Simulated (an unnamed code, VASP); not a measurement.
**TiNi in VASP and in the unnamed code**

POSCAR

```
TiNi
1.0
    3.0336211040      0.0000000000      0.0000000000
    0.0000000000      3.0336211040      0.0000000000
    0.0000000000      0.0000000000      3.0336211040
Ti Ni
1 1
Direct
    0.5000000000      0.5000000000      0.5000000000
    0.0000000000      0.0000000000      0.0000000000
```

File INCAR.step1:

```
SYSTEM = TiNi
ALGO = Normal
EDIFF = 1E-4
ENCUT = 520
GGA = PE
ISMEAR = 0
LASPH = .True.
LCHARG = .False.
LREAL = .False.
LWAVE = .True.
NBANDS = 18
NELM = 60
PREC = Accurate
SIGMA = 0.1
```

Contents of INCAR.step2:

```
SYSTEM = TiNi
ALGO = Normal
EDIFF = 1E-6
ENCUT = 520
ISIF = 2
ISMEAR = 0
ISTART = 1
LASPH = .True.
LCHARG = .False.
LMIXTAU = .True.
LREAL = .False.
LWAVE = .False.
METAGGA = R2SCAN
NBANDS = 18
NELM = 60
PREC = Accurate
SIGMA = 0.1
```

The input KPOINTS:

```
k-points
0
Gamma
  18 18 18
  0 0 0
```

Input for the unnamed code:

```yaml
crystal:
  lattice:
    - [3.033621104, 0.0, 0.0]
    - [0.0, 3.033621104, 0.0]
    - [0.0, 0.0, 3.033621104]
  atoms:
    - { symbol: Ti, position: [0.5, 0.5, 0.5] }
    - { symbol: Ni, position: [0.0, 0.0, 0.0] }
basis:
  ecutwfc: 500
kpoints:
  mp_grid: { grid: [18, 18, 18] }
hamiltonian:
  xc: r2scan
scf:
  occupations: { method: gaussian, width: 0.1 }
output:
  forces: true
  stress: true
  eigenvalues: true
```

Change from the starting cell: equal strain along all axes, cell held, atoms relaxed: +1.5 %.

Alike in both runs: task single point; functional r2SCAN; k mesh 18 × 18 × 18; occupations gaussian, width 0.1 eV; no spin polarisation.

|  | VASP | unnamed code |
| --- | --- | --- |
| version | VASP 6.6.1 | unnamed code |
| potentials or method | VASP PAW PBE potentials, release 64 (Ti_sv, Ni), cutoff 520 eV | scalar-relativistic, plane waves, PAW |
| valence electrons in the cell | 22 | 30 |

The unnamed code gave:

```
gap on the k mesh at the Fermi level (eV) : none
pressure (GPa)                            : -7.2
```

Task: What did VASP give for the same quantities?

Result: gap on the k mesh at the Fermi level (eV): none; pressure (GPa): -6.8.

VASP's potentials were made for PBE, not for r2SCAN. A gap of «none» marks a metal or a gap that the smearing closes. The functional is the same, so the differences come from potentials, cutoffs and numerics. VASP's potentials hold 22 valence electrons a cell and the unnamed code's 30, so a difference there can come from the potentials and not from the codes.

Run times:

- unnamed code: 9.8 s of wall time on 1 thread of an Intel Xeon Platinum 8488C (Sapphire Rapids), started by `dft run input.yaml --threads 1 --pin off --max-ram 2560MiB --backend cpu --events-out ev --progress --plain --runs-dir out`.

Each run was timed once on a host shared with other jobs, which can slow it. A time includes anything else that the run computed. The unnamed code was a development build.
